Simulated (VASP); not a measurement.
A run of VASP 6.6.1:

File INCAR:

```
SYSTEM = In16CO24
PREC     = Accurate       ! precision mode
ENCUT    = 520            ! plane-wave cutoff, eV
EDIFF    = 1E-6           ! SCF threshold, eV
ISMEAR   = -1             ! smearing method
SIGMA    = 0.01           ! smearing width, eV
LREAL    = Auto         
LASPH    = .True.         ! aspherical terms in the spheres
NELM     = 120            ! most SCF steps
ALGO     = Normal         ! electronic algorithm
ISIF     = 2              ! what is computed and relaxed
LWAVE    = .False.        ! write WAVECAR
LCHARG   = .True.         ! write CHGCAR
GGA      = PE             ! functional
LELF     = .True.         ! ELF
LVHAR    = .True.       
NBANDS   = 204            ! bands
GGA_COMPAT= .False.
```

Contents of KPOINTS:

```
regular mesh
0
Gamma
  1 1 1
  0 0 0
```

Contents of POSCAR:

```
In16CO24
1.0
   -5.1442825100      5.1442825100      5.1442825100
    5.1442825100     -5.1442825100      5.1442825100
    5.1442825100      5.1442825100     -5.1442825100
In O C
16 24 1
Direct
    0.2819183233      0.5385465310      0.7512890267
    0.7217984224      0.4674533320      0.2547649740
    0.0103706396      0.5009978544      0.0044379367
    0.0050810779      0.0067239698      0.5080999138
    0.7550676878      0.2859127579      0.5433559480
    0.2289608896      0.7030354560      0.4543736654
    0.8090587933      0.0591439135      0.7780315316
    0.2175776695      0.9590697032      0.2517714565
    0.5374151778      0.7478405380      0.2770225969
    0.7690860664      0.8028266317      0.0615872086
    0.5109894324      0.0021537503      0.0231566792
    0.4619254474      0.4414535935      0.4473545136
    0.2565664886      0.2106126555      0.9635311611
    0.4634270173      0.2095465204      0.7180488227
    0.9742655055      0.2561458274      0.2365549516
    0.0051171373      0.7468361220      0.7889976867
    0.5007267768      0.7172643596      0.5069473721
    0.7569898217      0.5384651785      0.5345924324
    0.5146829504      0.2274068342      0.9732489400
    0.7804543184      0.7316705474      0.2763927714
    0.2283789815      0.4471993899      0.4723519743
    0.2664965420     -0.0090457707      0.0391503576
    0.4569921064      0.4590196000      0.2146029107
    0.9441133901      0.7157529729      0.9964780297
    0.7415329529      0.2388324315      0.2926358529
    0.9613994742      0.5003404255      0.2316764287
    0.2271518910      0.9493082836      0.5080616189
    0.0600752388      0.2783300678      0.0196821422
    0.0427392935      0.5093766711      0.7659971031
    0.7535713664      1.0188806680      1.0141694182
    0.2768954654      0.7351762841      0.2293493792
    1.0036129412      0.9602117478      0.7319321971
    0.7386461557      0.2725902975      0.7819626920
    0.3591407541      0.7976770312      0.7372059160
    0.2575456339      0.2859392922      0.7427405071
    0.4941961284      0.7447253320      0.0284700538
    0.0309957705      0.0520086133      0.2925449753
    0.7617951565      0.0318476872      0.4999089756
    0.6014912661      0.6784234717      0.7446698335
    0.4642438465      0.2181187557      0.4722781059
    0.5984924028      0.7935086170      0.6880886680
```

Potentials or basis: VASP PAW PBE potentials, release 64 (In_d, O, C).

Command:

```sh
$ cat potpaw_PBE.64/In_d/POTCAR potpaw_PBE.64/O/POTCAR potpaw_PBE.64/C/POTCAR > POTCAR
$ mpirun -np 1 vasp_gam > vasp.out
```

Hardware: 1 thread of Intel(R) Xeon(R) Platinum 8488C (Sapphire Rapids) (shared host).

Question: How long does it take, and how much memory?

Answer: Wall time 4.3 min on 1 thread of Intel(R) Xeon(R) Platinum 8488C (Sapphire Rapids), with other jobs on the host, peak memory 0.68 GiB. Counts: scf iterations 17, k points 1.
